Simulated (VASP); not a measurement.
# Pd (P6/mmm) in VASP: notebook, part 2 of 2

VASP 6.6.1.

**3. Single point, BLYP, collinear spin (16.03 Å³/atom)**

This run uses another cell than the first one, of 16.03 Å³/atom.

INCAR reads:

```
SYSTEM = Pd
PREC = Accurate
ENCUT = 500
EDIFF = 1E-6
ISMEAR = -1
SIGMA = 0.05
LREAL = .FALSE.
LASPH = .TRUE.
NELM = 200
ALGO = Normal
ISIF = 2
LWAVE = .FALSE.
LCHARG = .FALSE.
ISPIN = 2
MAGMOM = 0.5 0.5 0.5
LORBIT = 11
LMAXMIX = 4
GGA = B5
ALDAX = 1.0
AGGAX = 1.0
AGGAC = 1.0
ALDAC = 0.0
NBANDS = 26
GGA_COMPAT = .FALSE.
```

KPOINTS reads:

```
regular mesh
0
G
  9 9 13
  0 0 0
```

POSCAR reads:

```
Pd
1.0
    4.5457386113      0.0000000000      0.0000000000
   -2.2728693057      3.9367251164      0.0000000000
    0.0000000000      0.0000000000      2.6877200320
Pd
3
Direct
    0.0000000000      1.0000000000      1.0000000000
    0.3333333333      0.6666666667      0.5000000000
    0.6666666667      0.3333333333      0.5000000000
```

Potentials or basis: VASP PAW PBE potentials, release 64 (Pd).

On the command line:

```
$ cat potpaw_PBE.64/Pd/POTCAR > POTCAR
$ mpirun -np 1 vasp_std > vasp.out
```

It took 2.7 min on 1 thread of Oxide Virtual Turin-like, shared host; peak memory 0.24 GiB.

It converged, with:

```yaml
Free_energy: -12.8781 eV
Pressure: 6.3 GPa
Band_gap_on_the_k_mesh: zero (filled and empty bands overlap)
Net_moment: 0.03 μB per cell
Valence_electrons_inside_the_program's_atomic_spheres: Pd 9.30, 9.37 (each value once)
```

Stress tensor (GPa, compression positive):
```
6.14 0.00 0.00
0.00 6.14 0.00
0.00 0.00 6.68
```

Levels at points of the mesh, in eV from the Fermi level:
Spin up:
```csv
k point,band 13,band 14,band 15,band 16,band 17,band 18
"(0.00, 0.00, 0.00)",-1.27,-1.27,0.11,0.11,7.30,7.30
```
Spin down:
| k point | band 11 | band 12 | band 13 | band 14 | band 15 | band 16 | band 17 | band 18 | band 19 | band 20 |
| --- | --- | --- | --- | --- | --- | --- | --- | --- | --- | --- |
| (0.00, 0.00, 0.00) | -1.39 | -1.39 | -1.26 | -1.26 | 0.12 | 0.12 | 7.31 | 7.31 | 7.35 | 7.35 |

Caveat: the cell stands under pressure; the PAW data sets were made with another functional, which shifts forces and pressure a little.

**4. Single point, BLYP, collinear spin (16.70 Å³/atom)**

This run uses another cell than the first one, of 16.70 Å³/atom.

INCAR reads:

```
SYSTEM = Pd
  PREC = Accurate
  ENCUT = 500
  EDIFF = 1E-6
  ISMEAR = -1
  SIGMA = 0.05
  LREAL = .FALSE.
  LASPH = .TRUE.
  NELM = 200
  ALGO = Normal
  ISIF = 2
  LWAVE = .FALSE.
  LCHARG = .TRUE.
  ISPIN = 2
  MAGMOM = 0.5 0.5 0.5
  LORBIT = 11
  LMAXMIX = 4
  GGA = B5
  ALDAX = 1.0
  AGGAX = 1.0
  AGGAC = 1.0
  ALDAC = 0.0
  LELF = .TRUE.
  LVHAR = .TRUE.
  NBANDS = 26
  GGA_COMPAT = .FALSE.
```

KPOINTS reads:

```
Automatic mesh
0
G
  9 9 13
  0 0 0
```

POSCAR reads:

```
Pd
1.0
    4.6080167422      0.0000000000      0.0000000000
   -2.3040083711      3.9906595598      0.0000000000
    0.0000000000      0.0000000000      2.7245426904
Pd
3
Direct
    0.0000000000      1.0000000000      1.0000000000
    0.3333333333      0.6666666667      0.5000000000
    0.6666666667      0.3333333333      0.5000000000
```

Potentials or basis: VASP PAW PBE potentials, release 64 (Pd).

On the command line:

```
$ cat potpaw_PBE.64/Pd/POTCAR > POTCAR
$ mpirun -np 1 vasp_std > vasp.out
```

OUTCAR:

```text
SYSTEM = Pd
   PREC = Accurate
   ENCUT = 500
   EDIFF = 1E-6
   ISMEAR = -1
   LREAL = .FALSE.
   LASPH = .TRUE.
   NELM = 200
   ISIF = 2
   ISPIN = 2
   LORBIT = 11
   GGA = B5

 ion  position               nearest neighbor table
   1  0.000  0.000  0.000-   2 2.99   3 2.99   2 2.99   3 2.99   2 2.99   2 2.99   3 2.99   3 2.99
                             3 2.99   3 2.99   2 2.99   2 2.99
   2  0.333  0.667  0.500-   3 2.66   3 2.66   3 2.66   1 2.99   1 2.99   1 2.99   1 2.99   1 2.99
                             1 2.99
   3  0.667  0.333  0.500-   2 2.66   2 2.66   2 2.66   1 2.99   1 2.99   1 2.99   1 2.99   1 2.99
                             1 2.99

  LATTYP: Found a hexagonal cell.
 ALAT       =     4.6080167422
 C/A-ratio  =     0.5912614565

  Lattice vectors:

 A1 = (   4.6080167422,   0.0000000000,   0.0000000000)
 A2 = (  -2.3040083711,   3.9906595598,   0.0000000000)
 A3 = (   0.0000000000,   0.0000000000,   2.7245426904)

Analysis of symmetry for initial positions (statically):
=====================================================================
 Subroutine PRICEL returns:
 Original cell was already a primitive cell.

 Routine SETGRP: Setting up the symmetry group for a
 hexagonal supercell.

 Subroutine GETGRP returns: Found 24 space group operations
 (whereof 24 operations were pure point group operations)
 out of a pool of 24 trial point group operations.

The static configuration has the point symmetry D_6h.

Analysis of symmetry for dynamics (positions and initial velocities):
=====================================================================
 Subroutine PRICEL returns:
 Original cell was already a primitive cell.

 Routine SETGRP: Setting up the symmetry group for a
 hexagonal supercell.

 Subroutine GETGRP returns: Found 24 space group operations
 (whereof 24 operations were pure point group operations)
 out of a pool of 24 trial point group operations.

The dynamic configuration has the point symmetry D_6h.

Analysis of structural, dynamic, and magnetic symmetry:
[... 154 lines left out ...]
  ---------------------------------------------------
  ext. energy  EPLUGINS =         0.00000000
  ---------------------------------------------------
  free energy    TOTEN  =       -12.91936888 eV

  energy without entropy =      -12.85894195  energy(sigma->0) =      -12.88915541

 E-fermi :   8.3341     XC(G=0): -11.7964

 val. band max:        8.3332524838   @ k =   0.3333   0.3333   0.4615
 cond. band min:       8.3355259742   @ k =   0.3333   0.2222   0.3846
 fundamental gap:      0.0022734904
 Fermi energy:         8.3341383206

 spin component 1

 k-point     1 :       0.0000    0.0000    0.0000
  band No.  band energies     occupation
      1       2.2483      1.00000
      2       3.9825      1.00000
      3       5.1922      1.00000
      4       5.5465      1.00000
      5       5.6626      1.00000
      6       5.6626      1.00000
[... 685 lines left out ...]
     25      25.9583      0.00000
     26      26.4432      0.00000

 [... further k-points ...]

 spin component 2

 k-point     1 :       0.0000    0.0000    0.0000
  band No.  band energies     occupation
      1       2.2554      1.00000
      2       4.0374      1.00000
      3       5.2505      1.00000
      4       5.6118      1.00000
      5       5.7137      1.00000
      6       5.7137      1.00000
[... 685 lines left out ...]
     25      25.9719      0.00000
     26      26.4586      0.00000

 [... further k-points ...]
[... 5 lines left out ...]
  --------------------------------------------------------------------------------------
  -------------------------------------------------------------------------------------
  Total        0.0930690      0.0930690      0.2282784      0.0000000      0.0000000      0.0000000
  in kB        2.9762080      2.9762080      7.3000030      0.0000000      0.0000000      0.0000000
  external PRESSURE =       4.4174730 kB  Pullay stress =       0.0000000 kB

 VOLUME and BASIS-vectors are now :
 -----------------------------------------------------------------------------
  energy-cutoff  :      500.00
  volume of cell :       50.10
      direct lattice vectors                 reciprocal lattice vectors
     4.608016742  0.000000000  0.000000000     0.217013100  0.125292572  0.000000000
    -2.304008371  3.990659560  0.000000000     0.000000000  0.250585144  0.000000000
     0.000000000  0.000000000  2.724542690     0.000000000  0.000000000  0.367034073

 POSITION                                       TOTAL-FORCE (eV/Angst)
 -----------------------------------------------------------------------------------
      0.00000      0.00000      0.00000        -0.000000      0.000000      0.000000
     -0.00000      2.66044      1.36227         0.000000      0.000000     -0.000000
      2.30401      1.33022      1.36227        -0.000000      0.000000      0.000000
 -----------------------------------------------------------------------------------
    total drift:                                0.000000      0.000000     -0.000000

  FREE ENERGIE OF THE ION-ELECTRON SYSTEM (eV)
  ---------------------------------------------------
  free  energy   TOTEN  =       -12.9193688765 eV

  energy  without entropy=      -12.8589419502  energy(sigma->0) =      -12.88915541

 total charge

# of ion       s       p       d       tot
------------------------------------------
    1        0.403   0.323   8.513   9.239
    2        0.439   0.360   8.506   9.305
    3        0.439   0.360   8.506   9.305
--------------------------------------------------
tot          1.282   1.043  25.525  27.850

 magnetization (x)

# of ion       s       p       d       tot
------------------------------------------
    1        0.000  -0.002   0.091   0.089
    2       -0.001  -0.001   0.089   0.087
    3       -0.001  -0.001   0.089   0.087
--------------------------------------------------
tot         -0.001  -0.003   0.269   0.264
```

It took 3.1 min on 1 thread of Oxide Virtual Turin-like, shared host; peak memory 0.24 GiB.

What came out:

| Property | Result |
| --- | --- |
| Free energy | -12.9194 eV |
| Pressure | 0.4 GPa |
| Net moment | 0.26 μB per cell |
| Site moments | Pd +0.09 μB |
| Valence electrons inside the program's atomic spheres | Pd 9.24, 9.30 (each value once) |

Stress tensor (GPa, compression positive):
```
0.30 0.00 0.00
0.00 0.30 0.00
0.00 0.00 0.73
```

Caveat: a moment this small can come from the mesh or the smearing; the PAW data sets were made with another functional, which shifts forces and pressure a little.

**5. Single point, BLYP, collinear spin (17.37 Å³/atom)**

This run uses another cell than the first one, of 17.37 Å³/atom.

INCAR reads:

```
SYSTEM = Pd
  AGGAC = 1.0
  AGGAX = 1.0
  ALDAC = 0.0
  ALDAX = 1.0
  ALGO = Normal
  EDIFF = 1E-6
  ENCUT = 500
  GGA = B5
  GGA_COMPAT = .FALSE.
  ISIF = 2
  ISMEAR = -1
  ISPIN = 2
  LASPH = .TRUE.
  LCHARG = .TRUE.
  LELF = .TRUE.
  LMAXMIX = 4
  LORBIT = 11
  LREAL = .FALSE.
  LVHAR = .TRUE.
  LWAVE = .FALSE.
  MAGMOM = 0.5 0.5 0.5
  NBANDS = 26
  NELM = 200
  PREC = Accurate
  SIGMA = 0.05
```

KPOINTS reads:

```
k-points
0
G
  9 9 13
  0 0 0
```

POSCAR reads:

```
Pd
1.0
    4.6686554953      0.0000000000      0.0000000000
   -2.3343277477      4.0431742605      0.0000000000
    0.0000000000      0.0000000000      2.7603960479
Pd
3
Direct
    0.0000000000      1.0000000000      1.0000000000
    0.3333333333      0.6666666667      0.5000000000
    0.6666666667      0.3333333333      0.5000000000
```

On the command line:

```
$ cat potpaw_PBE.64/Pd/POTCAR > POTCAR
$ mpirun -np 1 vasp_std > vasp.out
```

It took 2.5 min on 1 thread of Oxide Virtual Turin-like, shared host; peak memory 0.25 GiB.

It converged, with:

| Quantity | Value |
| --- | --- |
| Free energy | -12.8960 eV |
| Pressure | -4.1 GPa |
| Net moment | 0.43 μB per cell |
| Site moments | Pd +0.15, +0.14 (each value once) μB |
| Valence electrons inside the program's atomic spheres | Pd 9.19, 9.25 (each value once) |

Stress tensor (GPa, compression positive):
```
-4.21  0.00  0.00
 0.00 -4.21  0.00
 0.00  0.00 -3.84
```

Levels at points of the mesh, in eV from the Fermi level:
Spin up:
```csv
k point,band 12,band 13,band 14,band 15,band 16,band 17,band 18,band 19,band 20,band 21
"(0.00, 0.00, 0.00)",-1.27,-1.16,-1.16,0.03,0.03,6.92,6.92,6.96,6.96,7.09
```
Spin down:
| k point | band 12 | band 13 | band 14 | band 15 | band 16 | band 17 | band 18 | band 19 |
| --- | --- | --- | --- | --- | --- | --- | --- | --- |
| (0.00, 0.00, 0.00) | -1.19 | -1.06 | -1.06 | 0.13 | 0.13 | 6.96 | 6.96 | 7.00 |

Caveat: the cell stands under tension; a moment this small can come from the mesh or the smearing; the PAW data sets were made with another functional, which shifts forces and pressure a little.

**6. Summary**

```csv
task,spin,cell,k mesh,cutoff (eV),smearing,gap on the mesh (eV),pressure (GPa),moment (μB)
relaxation of cell and atoms,off,"relaxed from a = 4.365, b = 4.365, c = 2.676 Å, angles 90.0, 90.0, 120.0°, 3 atoms",8 × 8 × 12,600,fermi-dirac 0.1 eV,none,0.0,-
single point,collinear,"a = 4.546, b = 4.546, c = 2.688 Å, angles 90.0, 90.0, 120.0°, 3 atoms",9 × 9 × 13,500,fermi-dirac 0.05 eV,none,6.3,0.03
single point,collinear,"a = 4.608, b = 4.608, c = 2.725 Å, angles 90.0, 90.0, 120.0°, 3 atoms",9 × 9 × 13,500,fermi-dirac 0.05 eV,none,0.4,0.26
single point,collinear,"a = 4.669, b = 4.669, c = 2.760 Å, angles 90.0, 90.0, 120.0°, 3 atoms",9 × 9 × 13,500,fermi-dirac 0.05 eV,none,-4.1,0.43
```

Alike in all rows: level BLYP; potentials or basis VASP PAW PBE potentials, release 64 (Pd).

Caveats: the PAW data sets were made with another functional, which shifts forces and pressure a little; a moment this small can come from the mesh or the smearing (at least some runs); the cell stands under pressure (at least some runs); the cell stands under tension (at least some runs).

Total energies depend on the potentials used, so only differences within one code and one set of settings carry meaning.
